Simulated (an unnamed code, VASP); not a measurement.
One calculation of TaBi, two programs

The input INCAR:

```
PREC     = Accurate       # precision mode
ENCUT    = 520            # plane-wave cutoff, eV
EDIFF    = 1E-6           # SCF threshold, eV
ISMEAR   = 0              # smearing method
SIGMA    = 0.05           # smearing width, eV
LREAL    = F              # projectors in reciprocal space
LASPH    = T              # aspherical terms in the spheres
NELM     = 60             # most SCF steps
ALGO     = Fast           # electronic algorithm
ISIF     = 2              # what is computed and relaxed
LWAVE    = F              # write WAVECAR
LCHARG   = F              # write CHGCAR
GGA      = PE             # functional
NBANDS   = 20             # bands
```

KPOINTS

```
Automatic mesh
0
Gamma
  10 10 10
```

File POSCAR:

```
TaBi
1.0
    0.0000000000      3.2789397093      3.2789397093
    3.2304824722      0.0484572371      3.2304824722
    3.2304824722      3.2304824722      0.0484572371
Ta Bi
1 1
Direct
    0.0000000000      0.0000000000      0.0000000000
    0.2500000000      0.2500000000      0.2500000000
```

Input for the unnamed code:

```yaml
crystal:
  lattice:
    - [0.0, 3.2789397093, 3.2789397093]
    - [3.2304824722, 0.0484572371, 3.2304824722]
    - [3.2304824722, 3.2304824722, 0.0484572371]
  atoms:
    - { symbol: Ta, position: [0.0, 0.0, 0.0] }
    - { symbol: Bi, position: [0.25, 0.25, 0.25] }
basis:
  ecutwfc: 420
  ecutrho_ratio: 4
kpoints:
  mp_grid: { grid: [10, 10, 10] }
hamiltonian:
  xc: pbe
scf:
  occupations: { method: gaussian, width: 0.05 }
output:
  forces: true
  stress: true
  eigenvalues: true
```

Change from the starting cell: strain e4 = +0.03, atoms carried along.

Alike in both runs: task single point; functional PBE; k mesh 10 × 10 × 10; occupations gaussian, width 0.05 eV; no spin polarisation.

```csv
,VASP,unnamed code
version,VASP 6.6.1,unnamed code
potentials or method,"VASP PAW PBE potentials, release 64 (Ta_pv, Bi_d)","scalar-relativistic, plane waves, PAW"
plane-wave cutoff (eV),520,420
valence electrons in the cell,26,28
```

```csv
,VASP,unnamed code,unnamed code less VASP
gap on the k mesh at the Fermi level (eV),none,none,-
pressure (GPa),0.0,0.1,+0.07
"traceless stress, the component that is largest in VASP (GPa)",-1.30,-1.31,-0.006
rms of the force components (eV/Å),0.251,0.252,+0.0009
```

Atom by atom the forces differ by 0.001 eV/Å (rms over components). A gap of «none» marks a metal or a gap that the smearing closes. VASP's potentials hold 26 valence electrons a cell and the unnamed code's 28, so a difference there can come from the potentials and not from the codes.

Spin-orbit coupling is off throughout.

Run times:

|  | unnamed code | VASP |
| --- | --- | --- |
| wall time | 9.4 s | not given |
| run on | 2 threads | 1 core |
| processor | Arm Neoverse V2 | AMD EPYC 7R43 (Zen 3) |
| launch command | `dft run input.yaml --threads 2 --pin off --max-ram 2662MiB --backend cpu --events-out ev --progress --plain --runs-dir out` | `mpirun -np 1 vasp_std > vasp.out` |

Each time is that of a single run on a host shared with other jobs, which can slow it. A time includes anything else that the run computed. The unnamed code was a development build. These times show the scale of the cost.
